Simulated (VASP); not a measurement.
Crystal: ZnAu.

```
Zn Au
1.0
     3.27743    0.00000    0.00000
    -1.63872    2.83834    0.00000
     0.00000    0.00000    3.19664
Zn Au
1 1
Direct
  0.00000 0.00000 0.00000
  0.66667 0.33333 0.50000
```

```yaml
Program: VASP 6.6.1
Task: relaxation of cell and atoms
Functional: PBE
Potentials_or_basis: VASP PAW PBE potentials, release 64 (Zn, Au)
Cutoff: 600 eV
k_mesh: 6 × 6 × 6
Occupations: gaussian, width 0.1 eV
Spin: no spin polarisation
```

At the start: pressure 31.7 GPa; volume 14.87 Å³/atom.

Where does the relaxation end?

Over 4 steps the energy falls by 262.0 meV/atom and the volume is 18.12 Å³/atom (+21.9 %); space group P-6m2 (No. 187, to 0.1 Å) before and after.

The path:
```tsv
step	energy change (eV)	largest force (eV/Å)	pressure (GPa)	volume (Å³)
1	0.0000	0.0000	31.73	29.74
2	-0.1869	0.0000	-10.53	44.28
3	-0.5239	0.0000	-0.28	36.38
4	-0.5240	0.0000	0.09	36.24
```

Final structure:
```
CELL_PARAMETERS angstrom
3.48339 0.00000 0.00000
-1.74170 3.01670 0.00000
0.00000 0.00000 3.44894
ATOMIC_POSITIONS crystal
Zn 0.00000 0.00000 0.00000
Au 0.66667 0.33333 0.50000
```

Caveat: the k points lie up to 0.35 Å⁻¹ apart in the final cell, too coarse for converged energies and pressures of a metal; the volume moved by over 15 % at a fixed basis, so the end points are rough.

Cost: the PBE cell relaxation behind this (2 atoms in its input) took 79 s of wall time on one MPI rank of virtual AMD Turin. Launch command: `mpirun -np 1 vasp_std > vasp.out`. The host was shared, so the time is rough.
